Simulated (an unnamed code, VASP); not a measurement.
**One calculation of Bi, two programs**

The input INCAR:

```
SYSTEM = Bi
PREC = Accurate ; ENCUT = 520
EDIFF = 1E-6 ; ISMEAR = -1
SIGMA = 0.03 ; LREAL = .False.
LASPH = .True. ; NELM = 100
ALGO = Normal ; ISIF = 2
LWAVE = .False. ; LCHARG = .True.
GGA = PE ; LELF = .True.
LVHAR = .True. ; NBANDS = 22
```

File KPOINTS:

```
regular mesh
0
Gamma
  9 9 3
  0 0 0
```

The input POSCAR:

```
Bi
1.0
    4.5390002997      0.0000000000      0.0000000000
   -2.2695001499      3.9308895674      0.0000000000
    0.0000000000      0.0000000000     12.1838700000
Bi
2
Direct
    0.3333333333      0.6666666667      0.2500000000
    0.6666666667      0.3333333333      0.7500000000
```

Input for the unnamed code:

```yaml
crystal:
  lattice:
    - [4.5390002997, 0.0, 0.0]
    - [-2.2695001499, 3.9308895674, 0.0]
    - [0.0, 0.0, 12.18387]
  atoms:
    - { symbol: Bi, position: [0.3333333333, 0.6666666667, 0.25] }
    - { symbol: Bi, position: [0.6666666667, 0.3333333333, 0.75] }
kpoints:
  mp_grid: { grid: [9, 9, 3] }
  band_path:
    path:
      - [0.0, 0.0, 0.0]
      - [0.5, 0.0, 0.0]
      - [0.3333333333, 0.3333333333, 0.0]
      - [0.0, 0.0, 0.0]
      - [0.0, 0.0, 0.5]
      - [0.5, 0.0, 0.5]
      - [0.3333333333, 0.3333333333, 0.5]
      - [0.0, 0.0, 0.5]
      - [0.5, 0.0, 0.5]
    npoints: 5
scf:
  occupations: { method: fermi_dirac, width: 0.03 }
hamiltonian:
  xc: pbe
  pseudopotentials: { kind: all_electron, lapw: { basis_error: 0.0005 } }
output:
  forces: true
  stress: true
  eigenvalues: true
```

Change from the starting cell: zz strain of +3 %.

Alike in both runs: task single point; functional PBE; k mesh 9 × 9 × 3; occupations fermi-dirac, width 0.03 eV; no spin polarisation.

|  | VASP | unnamed code |
| --- | --- | --- |
| version | VASP 6.6.1 | unnamed code |
| potentials or method | VASP PAW PBE potentials, release 64 (Bi_d), cutoff 520 eV | all-electron LAPW, scalar-relativistic |

```csv
,VASP,unnamed code,unnamed code less VASP
pressure (GPa),-3.2,-3.2,+0.03
"traceless stress, the component that is largest in VASP (GPa)",2.93,2.94,+0.001
```

The unnamed code ran all-electron here, and VASP with PAW potentials.

Spin-orbit coupling is off throughout.

Cost of the runs:

|  | unnamed code | VASP |
| --- | --- | --- |
| wall time | 6.6 s | not given |
| run on | 1 thread | 1 core |
| processor | Intel Xeon Platinum 8488C (Sapphire Rapids) | Intel Xeon Platinum 8488C (Sapphire Rapids) |
| launch command | `dft run input.yaml --threads 1 --pin off --max-ram 3072MiB --backend cpu --events-out ev --progress --plain --runs-dir out` | `mpirun -np 1 vasp_std > vasp.out` |

Each run was timed once on a shared host, so it is rough. A run may also have computed things that aren't shown. The unnamed code was a development build. These times show the scale of the cost.
